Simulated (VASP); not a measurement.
Set up this calculation in VASP 6.6.1, as the native input.

```yaml
Task: single point
Functional: PBE
Potentials_or_basis: VASP PAW PBE potentials, release 64 (Al, Ru_sv)
Cutoff: 560 eV
k_mesh: 3 × 3 × 6
Occupations: gaussian, width 0.1 eV
Spin: no spin polarisation
Dipole_correction: no
Further_INCAR_settings: ALGO = Normal; EDIFF = 1e-06; NBANDS = 52
```

The structure of Al3Ru2 lies in POSCAR:

```
Al3Ru2
1.0
    6.4537286613     -0.0000000026      0.0000000000
   -3.2268643284      5.5890929711      0.0000000000
    0.0000000000      0.0000000000      4.4564055536
Al Ru
6 4
Direct
    0.4108317292      0.0860474870      0.2500000000
    0.3247842422      0.4108317292      0.7500000000
    0.9139525130      0.3247842422      0.2500000000
    0.5891682708      0.9139525130      0.7500000000
    0.6752157578      0.5891682708      0.2500000000
    0.0860474870      0.6752157578      0.7500000000
    0.0000000000      0.0000000000      0.0000000000
    0.0000000000      0.0000000000      0.5000000000
    0.3333333333      0.6666666667      0.2500000000
    0.6666666667      0.3333333333      0.7500000000
```

The cell was generated, and may not be a known phase.

The input as run:

INCAR

```
SYSTEM = Al3Ru2
ALGO     = Normal         ! electronic algorithm
EDIFF    = 1E-6           ! SCF threshold, eV
ENCUT    = 560            ! plane-wave cutoff, eV
GGA      = PE             ! functional
GGA_COMPAT= .False.      
ISIF     = 2              ! what is computed and relaxed
ISMEAR   = 0              ! smearing method
LASPH    = .True.         ! aspherical terms in the spheres
LCHARG   = .False.        ! write CHGCAR
LREAL    = .False.        ! projectors in reciprocal space
LWAVE    = .False.        ! write WAVECAR
NBANDS   = 52             ! bands
NELM     = 120            ! most SCF steps
PREC     = Accurate       ! precision mode
SIGMA    = 0.1            ! smearing width, eV
```

KPOINTS

```
k-points
0
Gamma
  3 3 6
  0 0 0
```

Potentials or basis: VASP PAW PBE potentials, release 64 (Al, Ru_sv).

Command:

```console
$ cat potpaw_PBE.64/Al/POTCAR potpaw_PBE.64/Ru_sv/POTCAR > POTCAR
$ mpirun -np 1 vasp_std > vasp.out
```

It gave:

The pressure is -0.3 GPa, the largest force is 0.004 eV/Å and the band gap on the k mesh is zero (bands 41 and 42 overlap by 1.59 eV).

Caveat: the k points lie up to 0.37 Å⁻¹ apart, too coarse for converged energies and pressures of a metal.

Wall time 68 s on 1 thread of Intel(R) Xeon(R) 6975P-C (Granite Rapids), on a shared host, peak memory 0.31 GiB.
